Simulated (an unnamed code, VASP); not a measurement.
**One calculation of Hg, two programs**

File POSCAR:

```
Hg
1.0
    1.9608464018      1.1320951979      2.0221143497
   -1.9608464018      1.1320951979      2.0221143497
    0.0000000000     -2.2641903958      2.0221143497
Hg
1
Direct
    0.0000000000      0.0000000000      0.0000000000
```

The input INCAR.step1:

```
SYSTEM = Hg
  PREC = Accurate
  ENCUT = 520
  ISMEAR = 0
  SIGMA = 0.1
  LREAL = .False.
  LASPH = .True.
  NELM = 80
  NBANDS = 12
  GGA = PE
  ALGO = Normal
  EDIFF = 1E-4
  LWAVE = .True.
  LCHARG = .False.
```

Contents of INCAR.step2:

```
SYSTEM = Hg
  PREC = Accurate
  ENCUT = 520
  EDIFF = 1E-6
  ISMEAR = 0
  SIGMA = 0.1
  LREAL = .False.
  LASPH = .True.
  NELM = 80
  ALGO = Normal
  ISIF = 2
  LWAVE = .False.
  LCHARG = .True.
  METAGGA = R2SCAN
  LMIXTAU = .True.
  LELF = .True.
  LVHAR = .True.
  NBANDS = 12
  ISTART = 1
```

Contents of KPOINTS:

```
regular mesh
0
Gamma
  12 12 12
  0 0 0
```

Input for the unnamed code:

```yaml
crystal:
  lattice:
    - [1.9608464018, 1.1320951979, 2.0221143497]
    - [-1.9608464018, 1.1320951979, 2.0221143497]
    - [0.0, -2.2641903958, 2.0221143497]
  atoms:
    - { symbol: Hg, position: [0.0, 0.0, 0.0] }
basis:
  ecutwfc: 500
kpoints:
  mp_grid: { grid: [12, 12, 12] }
  band_path:
    path:
      - [[0.0, 0.0, 0.0], [0.5, 0.5, 0.5], [0.62437331, 0.37562669, 0.5]]
      - [[0.5, -0.37562669, 0.37562669], [0.5, 0.0, 0.0], [0.0, 0.0, 0.0], [0.43781335, -0.43781335, 0.0]]
      - [[0.56218665, 0.0, 0.43781335], [0.5, 0.0, 0.5], [0.0, 0.0, 0.0]]
    npoints: 14
hamiltonian:
  xc: r2scan
scf:
  occupations: { method: gaussian, width: 0.1 }
  n_extra_bands: 6
output:
  forces: true
  stress: true
  eigenvalues: true
  populations: true
  dos: { projected: true, de: 0.02, nscf_kmesh: { grid: [18, 18, 18] } }
  bader: true
  write_density: true
  write_potential: true
  elf: true
  volumetric_format: npy
```

Alike in both runs: task single point; functional r2SCAN; k mesh 12 × 12 × 12; occupations gaussian, width 0.1 eV; no spin polarisation.

|  | VASP | unnamed code |
| --- | --- | --- |
| version | VASP 6.6.1 | unnamed code |
| potentials or method | VASP PAW PBE potentials, release 64 (Hg) | scalar-relativistic, plane waves, PAW |
| plane-wave cutoff (eV) | 520 | 500 |
| valence electrons in the cell | 12 | 20 |

|  | VASP | unnamed code | unnamed code less VASP |
| --- | --- | --- | --- |
| gap on the k mesh at the Fermi level (eV) | none | none | - |
| pressure (GPa) | 0.4 | 0.0 | -0.35 |
| traceless stress, the component that is largest in VASP (GPa) | 0.09 | -0.01 | -0.098 |

VASP's potentials were made for PBE, not for r2SCAN. A gap of «none» marks a metal or a gap that the smearing closes. With one functional, cell and mesh, what is left measures potentials, basis and numerics. VASP's potentials hold 12 valence electrons a cell and the unnamed code's 20, so a difference there can come from the potentials and not from the codes.

Spin-orbit coupling is off throughout.

How long it took:

- unnamed code: 31 s of wall time on 1 thread of an Arm Neoverse V1, started by `dft run input.yaml --threads 1 --pin off --max-ram 2560MiB --backend cpu --events-out ev --progress --plain --runs-dir out`.

Each time is that of a single run on a host shared with other jobs, which can slow it. A run may also have computed things that aren't shown. The unnamed code was a development build.
